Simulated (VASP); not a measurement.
# Be3AgRh4 (P-6m2) in VASP: further runs, part 2 of 2

VASP 6.6.1. The steps go on from the part before.

## 4. Single point, PBE

Input file INCAR:

```
SYSTEM = Be3AgRh4
PREC = Accurate
ENCUT = 520
EDIFF = 1E-6
ISMEAR = 0
SIGMA = 0.1
LREAL = .False.
LASPH = .True.
NELM = 80
ALGO = Fast
ISIF = 2
LWAVE = .False.
LCHARG = .False.
GGA = PE
NBANDS = 48
```

Input file KPOINTS:

```
Automatic mesh
0
Gamma
  12 12 2
  0 0 0
```

Input file POSCAR:

```
Be3AgRh4
1.0
    2.7534556915      0.0000000000      0.0000000000
   -1.3767278458      2.3845625771      0.0000000000
    0.0000000000      0.0000000000     15.1355325990
Be Ag Rh
3 1 4
Direct
    0.6666666667      0.3333333333      0.5000000000
    0.3333333333      0.6666666667      0.2712511518
    0.3333333333      0.6666666667      0.7287488482
    0.6666666667      0.3333333333      0.0000000000
    0.0000000000      0.0000000000      0.1609559061
    0.0000000000      0.0000000000      0.6135928526
    0.0000000000      0.0000000000      0.3864071474
    0.0000000000      0.0000000000      0.8390440939
```

Potentials or basis: VASP PAW PBE potentials, release 64 (Be, Ag, Rh_pv).

On the command line:

```bash
cat potpaw_PBE.64/Be/POTCAR potpaw_PBE.64/Ag/POTCAR potpaw_PBE.64/Rh_pv/POTCAR > POTCAR
mpirun -np 1 vasp_std > vasp.out
```

OUTCAR:

```text
SYSTEM = Be3AgRh4
   PREC = Accurate
   ENCUT = 520
   EDIFF = 1E-6
   ISMEAR = 0
   LREAL = .False.
   LASPH = .True.
   NELM = 80
   ISIF = 2
   GGA = PE

 ion  position               nearest neighbor table
   1  0.667  0.333  0.500-   6 2.34   7 2.34   6 2.34   7 2.34   6 2.34   7 2.34
   2  0.333  0.667  0.271-   5 2.31   5 2.31   5 2.31   7 2.36   7 2.36   7 2.36
   3  0.333  0.667  0.729-   8 2.31   8 2.31   8 2.31   6 2.36   6 2.36   6 2.36
   4  0.667  0.333  0.000-   5 2.91   8 2.91   5 2.91   8 2.91   5 2.91   8 2.91
   5  0.000  0.000  0.161-   2 2.31   2 2.31   2 2.31   4 2.91   4 2.91   4 2.91
   6  0.000  0.000  0.614-   1 2.34   1 2.34   1 2.34   3 2.36   3 2.36   3 2.36
   7  0.000  0.000  0.386-   1 2.34   1 2.34   1 2.34   2 2.36   2 2.36   2 2.36
[... 1440 lines left out ...]
  external PRESSURE =       0.4767463 kB  Pullay stress =       0.0000000 kB

 VOLUME and BASIS-vectors are now :
 -----------------------------------------------------------------------------
  energy-cutoff  :      520.00
  volume of cell :       99.38
      direct lattice vectors                 reciprocal lattice vectors
     2.753455692  0.000000000  0.000000000     0.363179986  0.209682063  0.000000000
    -1.376727846  2.384562577  0.000000000     0.000000000  0.419364126  0.000000000
     0.000000000  0.000000000 15.135532599     0.000000000  0.000000000  0.066069694

 POSITION                                       TOTAL-FORCE (eV/Angst)
 -----------------------------------------------------------------------------------
      1.37673      0.79485      7.56777        -0.000000     -0.000000      0.000000
     -0.00000      1.58971      4.10553         0.000000     -0.000000      0.008675
     -0.00000      1.58971     11.03000         0.000000     -0.000000     -0.008675
      1.37673      0.79485      0.00000        -0.000000     -0.000000      0.000000
      0.00000      0.00000      2.43615         0.000000     -0.000000     -0.017520
      0.00000      0.00000      9.28705         0.000000      0.000000      0.001079
      0.00000      0.00000      5.84848        -0.000000      0.000000     -0.001079
      0.00000      0.00000     12.69938        -0.000000      0.000000      0.017520
 -----------------------------------------------------------------------------------
    total drift:                                0.000000     -0.000000      0.000000

  FREE ENERGIE OF THE ION-ELECTRON SYSTEM (eV)
  ---------------------------------------------------
  free  energy   TOTEN  =       -45.2549709290 eV

  energy  without entropy=      -45.2306458400  energy(sigma->0) =      -45.24280838
```

Run time: 2.8 min. Hardware: 1 thread of AMD EPYC 7R13 (Zen 3), shared host; peak memory 0.28 GiB.

What came out:

* Free energy: -45.2550 eV
* Pressure: 0.0 GPa
* Largest force: 0.018 eV/Å
* Band gap on the k mesh: zero (an odd number of electrons rules out a gap without spin polarisation)

Forces on the atoms (eV/Å):
```
Be   0.000  0.000  0.000
Be   0.000  0.000  0.009
Be   0.000  0.000 -0.009
Ag   0.000  0.000  0.000
Rh   0.000  0.000 -0.018
Rh   0.000  0.000  0.001
Rh   0.000  0.000 -0.001
Rh   0.000  0.000  0.018
```

## 5. Relaxation of cell and atoms, PBE

This run uses another cell than the first one, of 11.55 Å³/atom.

Input file INCAR:

```
SYSTEM = Be3AgRh4
PREC     = Accurate       ! precision mode
ENCUT    = 600            ! plane-wave cutoff, eV
EDIFF    = 1E-7           ! SCF threshold, eV
ISMEAR   = 0              ! smearing method
SIGMA    = 0.2            ! smearing width, eV
LREAL    = .False.        ! projectors in reciprocal space
LASPH    = .True.         ! aspherical terms in the spheres
NELM     = 100            ! most SCF steps
ALGO     = Normal         ! electronic algorithm
ISIF     = 3              ! what is computed and relaxed
LWAVE    = .False.        ! write WAVECAR
LCHARG   = .False.        ! write CHGCAR
GGA      = PE             ! functional
IBRION   = 2              ! ionic algorithm
NSW      = 36             ! ionic steps
EDIFFG   = -0.08          ! ionic threshold
```

Input file KPOINTS:

```
Automatic mesh
0
Gamma
  6 6 2
  0 0 0
```

Input file POSCAR:

```
Be3AgRh4
1.0
    3.3330608700      0.0000000000      0.0000000000
   -1.6665304400      2.8865153900      0.0000000000
    0.0000000000      0.0000000000      9.6011760700
Be Ag Rh
3 1 4
Direct
    0.6666666700      0.3333333300      0.5000000000
    0.3333333300      0.6666666700      0.2478890000
    0.3333333300      0.6666666700      0.7521110000
    0.6666666700      0.3333333300      0.0000000000
    0.0000000000      0.0000000000      0.1150030000
    0.0000000000      0.0000000000      0.6256560100
    0.0000000000      0.0000000000      0.3743439900
    0.0000000000      0.0000000000      0.8849970000
```

On the command line:

```bash
cat potpaw_PBE.64/Be/POTCAR potpaw_PBE.64/Ag/POTCAR potpaw_PBE.64/Rh_pv/POTCAR > POTCAR
mpirun -np 1 vasp_std > vasp.out
```

It took 27 min on 1 thread of AMD EPYC 7R13 (Zen 3), shared host; peak memory 0.26 GiB.

The run converged. Its results:

```yaml
Free_energy: -45.0746 eV
Relaxed_volume: 12.41 Å³/atom
Relaxed_cell: a = 2.769 Å, b = 2.769 Å, c = 14.949 Å, α = 90.00°, β = 90.00°, γ = 120.00°
Space_group_after_relaxing_to_0.1_Å: P-6m2 (No. 187)
Energy_gained_by_relaxing: 1572.6 meV/atom
Ionic_steps: 27
Pressure_after_relaxing: 0.3 GPa
Largest_force_after_relaxing: 0.050 eV/Å
Band_gap_on_the_k_mesh: zero (an odd number of electrons rules out a gap without spin polarisation)
```

Forces in eV/Å, atoms in the order of the input:
```
Be   0.000  0.000  0.000
Be   0.000  0.000  0.017
Be   0.000  0.000 -0.017
Ag   0.000  0.000  0.000
Rh   0.000  0.000  0.000
Rh   0.000  0.000 -0.050
Rh   0.000  0.000  0.050
Rh   0.000  0.000  0.000
```

Stress tensor (GPa, compression positive):
```
0.26 0.00 0.00
0.00 0.26 0.00
0.00 0.00 0.41
```

The path:
```csv
step,energy change (eV),largest force (eV/Å),pressure (GPa),volume (Å³)
1,0.0000,12.8165,72.16,92.37
2,-1.2782,1.2226,-18.01,180.19
3,-6.8966,1.9309,-6.49,123.77
4,-6.9750,1.9198,-4.59,121.44
5,-7.0244,1.8884,-1.00,117.75
6,-7.7762,0.8194,-4.98,117.56
7,-8.7413,2.6446,-7.72,115.86
8,-7.1599,12.3037,11.51,107.77
9,-8.5715,5.0181,-5.07,114.57
10,-8.8611,4.8580,-5.64,114.02
11,-9.6556,4.4311,-6.41,112.01
12,-10.5279,4.2465,-1.59,106.46
13,-10.5367,4.3183,-0.07,105.49
14,-10.8994,3.6387,-2.23,105.63
15,-11.6604,2.0859,-7.06,106.05
16,-12.0883,0.5941,-10.93,106.77
17,-12.3320,0.8360,0.65,99.14
18,-12.3399,0.7131,-1.33,100.21
19,-12.4134,0.5151,-0.74,99.80
20,-12.5214,0.6411,1.83,98.51
21,-12.5606,0.3186,-1.11,100.00
22,-12.5612,0.2777,-1.49,100.21
23,-12.5724,0.1312,0.28,99.23
24,-12.5724,0.1294,0.21,99.26
25,-12.5757,0.1124,0.08,99.34
26,-12.5790,0.1051,-0.19,99.50
27,-12.5805,0.0503,0.31,99.27
```

Final structure:
```
Be Ag Rh
1.0
     2.76908    0.00000    0.00000
    -1.38454    2.39809    0.00000
     0.00000    0.00000   14.94941
Be Ag Rh
3 1 4
Direct
  0.66667 0.33333 0.50000
  0.33333 0.66667 0.27139
  0.33333 0.66667 0.72861
  0.66667 0.33333 0.00000
  0.00000 0.00000 0.16158
  0.00000 0.00000 0.61403
  0.00000 0.00000 0.38597
  0.00000 0.00000 0.83842
```

Levels at points of the mesh, in eV from the Fermi level:
```
           k point  band 37  band 38  band 39  band 40  band 41  band 42
(0.00, 0.00, 0.00)    -0.48    -0.48    -0.22    -0.19    -0.19    -0.15
(0.50, 0.00, 0.00)     0.89     0.90     0.96     0.96     1.36     1.53
(0.00, 0.00, 0.50)    -0.64    -0.48    -0.48    -0.18    -0.18    -0.16
(0.50, 0.00, 0.50)     0.90     0.96     0.96     1.08     1.21     1.37
```

Caveat: the k points lie up to 0.44 Å⁻¹ apart in the final cell, too coarse for converged energies and pressures of a metal; a cell axis changed by over 15 % at a fixed basis, so the end point is rough; the relaxation stopped at a loose force limit of 0.08 eV/Å, so its end isn't a converged minimum.

## 6. Relaxation of cell and atoms, PBE

Input file INCAR:

```
SYSTEM = Be3AgRh4
  ALGO = Fast
  EDIFF = 1E-6
  EDIFFG = -0.001
  ENCUT = 600
  GGA = PE
  IBRION = 2
  ISIF = 3
  ISMEAR = 0
  LASPH = .TRUE.
  LCHARG = .FALSE.
  LREAL = .FALSE.
  LWAVE = .FALSE.
  NELM = 60
  NSW = 80
  PREC = Accurate
  SIGMA = 0.1
```

Input file KPOINTS:

```
k-points
0
G
  12 12 2
  0 0 0
```

Input file POSCAR:

```
Be3AgRh4
1.0
    2.7535852522      0.0000000000      0.0000000000
   -1.3767926261      2.3846747799      0.0000000000
    0.0000000000      0.0000000000     15.1339096399
Be Ag Rh
3 1 4
Direct
    0.6666666667      0.3333333333      0.5000000000
    0.3333333333      0.6666666667      0.2712621071
    0.3333333333      0.6666666667      0.7287378929
    0.6666666667      0.3333333333      0.0000000000
    0.0000000000      0.0000000000      0.1609945485
    0.0000000000      0.0000000000      0.6135986194
    0.0000000000      0.0000000000      0.3864013806
    0.0000000000      0.0000000000      0.8390054515
```

Potentials or basis: VASP PAW PBE potentials, release 64 (Be, Ag, Rh_pv).

On the command line:

```bash
cat potpaw_PBE.64/Be/POTCAR potpaw_PBE.64/Ag/POTCAR potpaw_PBE.64/Rh_pv/POTCAR > POTCAR
mpirun -np 1 vasp_std > vasp.out
```

OUTCAR:

```text
SYSTEM = Be3AgRh4
   EDIFF = 1E-6
   EDIFFG = -0.001
   ENCUT = 600
   GGA = PE
   IBRION = 2
   ISIF = 3
   ISMEAR = 0
   LASPH = .TRUE.
   LREAL = .FALSE.
   NELM = 60
   NSW = 80
   PREC = Accurate

 ion  position               nearest neighbor table
   1  0.667  0.333  0.500-   6 2.34   7 2.34   6 2.34   7 2.34   6 2.34   7 2.34
   2  0.333  0.667  0.271-   5 2.30   5 2.30   5 2.30   7 2.36   7 2.36   7 2.36
   3  0.333  0.667  0.729-   8 2.30   8 2.30   8 2.30   6 2.36   6 2.36   6 2.36
   4  0.667  0.333  0.000-   5 2.91   8 2.91   5 2.91   8 2.91   5 2.91   8 2.91
   5  0.000  0.000  0.161-   2 2.30   2 2.30   2 2.30   4 2.91   4 2.91   4 2.91
   6  0.000  0.000  0.614-   1 2.34   1 2.34   1 2.34   3 2.36   3 2.36   3 2.36
   7  0.000  0.000  0.386-   1 2.34   1 2.34   1 2.34   2 2.36   2 2.36   2 2.36
   8  0.000  0.000  0.839-   3 2.30   3 2.30   3 2.30   4 2.91   4 2.91   4 2.91

  LATTYP: Found a hexagonal cell.
 ALAT       =     2.7535852522
 C/A-ratio  =     5.4960744825

  Lattice vectors:

 A1 = (   2.7535852522,   0.0000000000,   0.0000000000)
 A2 = (  -1.3767926261,   2.3846747799,   0.0000000000)
 A3 = (   0.0000000000,   0.0000000000,  15.1339096399)

Analysis of symmetry for initial positions (statically):
=====================================================================
 Subroutine PRICEL returns:
 Original cell was already a primitive cell.

 Routine SETGRP: Setting up the symmetry group for a
 hexagonal supercell.

 Subroutine GETGRP returns: Found 12 space group operations
 (whereof 12 operations were pure point group operations)
 out of a pool of 24 trial point group operations.

The static configuration has the point symmetry D_3h.

Analysis of symmetry for dynamics (positions and initial velocities):
=====================================================================
 Subroutine PRICEL returns:
 Original cell was already a primitive cell.

 Routine SETGRP: Setting up the symmetry group for a
 hexagonal supercell.

[... 161 lines left out ...]
 Free energy of the ion-electron system (eV)
  ---------------------------------------------------
  ext. energy  EPLUGINS =         0.00000000
  ---------------------------------------------------
  free energy    TOTEN  =       -45.25534056 eV

  energy without entropy =      -45.23105071  energy(sigma->0) =      -45.24319564

------------------------ aborting loop because EDIFF is reached ----------------------------------------

  FORCE on cell =-STRESS in cart. coord.  units (eV):
  Direction    XX          YY          ZZ          XY          YZ          ZX
  --------------------------------------------------------------------------------------
  -------------------------------------------------------------------------------------
  Total       -0.0228960     -0.0228960      0.0123441      0.0000000      0.0000000      0.0000000
  in kB       -0.3691403     -0.3691403      0.1990173      0.0000000      0.0000000      0.0000000
  external PRESSURE =      -0.1797545 kB  Pullay stress =       0.0000000 kB
[... 107 lines left out ...]
  FREE ENERGIE OF THE ION-ELECTRON SYSTEM (eV)
  ---------------------------------------------------
  free  energy   TOTEN  =       -45.2553964062 eV

  energy  without entropy=      -45.2311201260  energy(sigma->0) =      -45.24325827

[... ionic steps 4 to 20 ...]

--------------------------------------- Ionic step       21  -------------------------------------------

 number of electron      77.0000008 magnetization

------------------------ aborting loop because EDIFF is reached ----------------------------------------
[... 79 lines left out ...]
--------------------------------------- Ionic step       23  -------------------------------------------

 number of electron      77.0000008 magnetization

 Free energy of the ion-electron system (eV)
  ---------------------------------------------------
  ext. energy  EPLUGINS =         0.00000000
  ---------------------------------------------------
  free energy    TOTEN  =       -45.25541280 eV

  energy without entropy =      -45.23109030  energy(sigma->0) =      -45.24325155

 E-fermi :   9.0017     XC(G=0): -12.6110

 val. band max:        8.9716347980   @ k =   0.3333  -0.0000   0.0000
 cond. band min:       9.0318519234   @ k =   0.4167   0.0833   0.0000
 fundamental gap:      0.0602171254
 Fermi energy:         9.0017194723

 k-point     1 :       0.0000    0.0000    0.0000
  band No.  band energies     occupation
      1     -36.9274      2.00000
      2     -36.9124      2.00000
      3     -36.8669      2.00000
      4     -36.8669      2.00000
      5     -36.8661      2.00000
      6     -36.8661      2.00000
[... 1165 lines left out ...]
     45      13.9240      0.00000
     46      15.6913      0.00000

 [... further k-points ...]

------------------------ aborting loop because EDIFF is reached ----------------------------------------

  FORCE on cell =-STRESS in cart. coord.  units (eV):
  Direction    XX          YY          ZZ          XY          YZ          ZX
  --------------------------------------------------------------------------------------
  -------------------------------------------------------------------------------------
  Total        0.0036457      0.0036457      0.0075840      0.0000000      0.0000000     -0.0000000
  in kB        0.0587930      0.0587930      0.1223033      0.0000000      0.0000000     -0.0000000
  external PRESSURE =       0.0799631 kB  Pullay stress =       0.0000000 kB
[... 23 lines left out ...]
  FREE ENERGIE OF THE ION-ELECTRON SYSTEM (eV)
  ---------------------------------------------------
  free  energy   TOTEN  =       -45.2554128046 eV

  energy  without entropy=      -45.2310902975  energy(sigma->0) =      -45.24325155

 reached required accuracy - stopping structural energy minimisation
```

It took 22 min on 1 thread of AMD EPYC 7R13 (Zen 3), shared host; peak memory 0.36 GiB.

What came out:

| Quantity | Value |
| --- | --- |
| Free energy | -45.2554 eV |
| Relaxed volume | 12.42 Å³/atom |
| Relaxed cell | a = 2.753 Å, b = 2.753 Å, c = 15.136 Å, α = 90.00°, β = 90.00°, γ = 120.00° |
| Space group after relaxing (to 0.1 Å) | P-6m2 (No. 187) |
| Energy gained by relaxing | 0.0 meV/atom |
| Ionic steps | 23 |
| Pressure after relaxing | 0.0 GPa |
| Band gap on the k mesh | zero (an odd number of electrons rules out a gap without spin polarisation) |

Final structure:
```yaml
crystal:
  lattice:
    - [2.75302, 0.00000, 0.00000]
    - [-1.37651, 2.38419, 0.00000]
    - [0.00000, 0.00000, 15.13627]
  atoms:
    - { symbol: Be, position: [0.66667, 0.33333, 0.50000] }
    - { symbol: Be, position: [0.33333, 0.66667, 0.27122] }
    - { symbol: Be, position: [0.33333, 0.66667, 0.72878] }
    - { symbol: Ag, position: [0.66667, 0.33333, 0.00000] }
    - { symbol: Rh, position: [0.00000, 0.00000, 0.16080] }
    - { symbol: Rh, position: [0.00000, 0.00000, 0.61362] }
    - { symbol: Rh, position: [0.00000, 0.00000, 0.38638] }
    - { symbol: Rh, position: [0.00000, 0.00000, 0.83920] }
```

Levels at points of the mesh, in eV from the Fermi level:
| k point | band 35 | band 36 | band 37 | band 38 | band 39 | band 40 |
| --- | --- | --- | --- | --- | --- | --- |
| (0.00, 0.00, 0.00) | -0.62 | -0.62 | -0.43 | -0.43 | -0.40 | -0.16 |
| (0.50, 0.00, 0.00) | 0.16 | 0.28 | 0.91 | 0.92 | 1.01 | 1.01 |
| (0.00, 0.00, 0.50) | -0.85 | -0.62 | -0.62 | -0.43 | -0.43 | -0.15 |
| (0.50, 0.00, 0.50) | 0.15 | 0.91 | 0.92 | 1.01 | 1.01 | 1.07 |

## 7. Overview

| task | cell | k mesh | cutoff (eV) | smearing | gap on the mesh (eV) | pressure (GPa) | relaxed volume (Å³/atom) | largest force (eV/Å) |
| --- | --- | --- | --- | --- | --- | --- | --- | --- |
| single point | a = 2.754, b = 2.754, c = 15.134 Å, angles 90.0, 90.0, 120.0°, 8 atoms, atomic positions A | 12 × 12 × 2 | 520 | gaussian 0.1 eV | none | 0.1 | - | 0.02 |
| single point | a = 2.754, b = 2.754, c = 15.134 Å, angles 90.0, 90.0, 120.0°, 8 atoms, atomic positions A | 12 × 12 × 2 | 520 | gaussian 0.2 eV | none | 0.1 | - | 0.01 |
| single point | a = 2.753, b = 2.753, c = 15.136 Å, angles 90.0, 90.0, 120.0°, 8 atoms, atomic positions A | 12 × 12 × 2 | 520 | gaussian 0.1 eV | none | 0.0 | - | 0.02 |
| relaxation of cell and atoms | relaxed from a = 3.333, b = 3.333, c = 9.601 Å, angles 90.0, 90.0, 120.0°, 8 atoms, atomic positions B | 6 × 6 × 2 | 600 | gaussian 0.2 eV | none | 0.3 | 12.41 | 0.05 |
| relaxation of cell and atoms | relaxed from a = 2.754, b = 2.754, c = 15.134 Å, angles 90.0, 90.0, 120.0°, 8 atoms, atomic positions A | 12 × 12 × 2 | 600 | gaussian 0.1 eV | none | 0.0 | 12.42 | - |

Alike in all rows: level PBE; potentials or basis VASP PAW PBE potentials, release 64 (Be, Ag, Rh_pv); no spin polarisation.

Caveats: some runs use coarse meshes; a cell axis changed by over 15 % at a fixed basis, so the end point is rough (at least some runs); the relaxation stopped at a loose force limit of 0.08 eV/Å, so its end isn't a converged minimum (at least some runs).

Total energies depend on the potentials used, so only differences within one code and one set of settings carry meaning.

The gap in the log of VASP goes by the Fermi energy; the results here count the filled bands.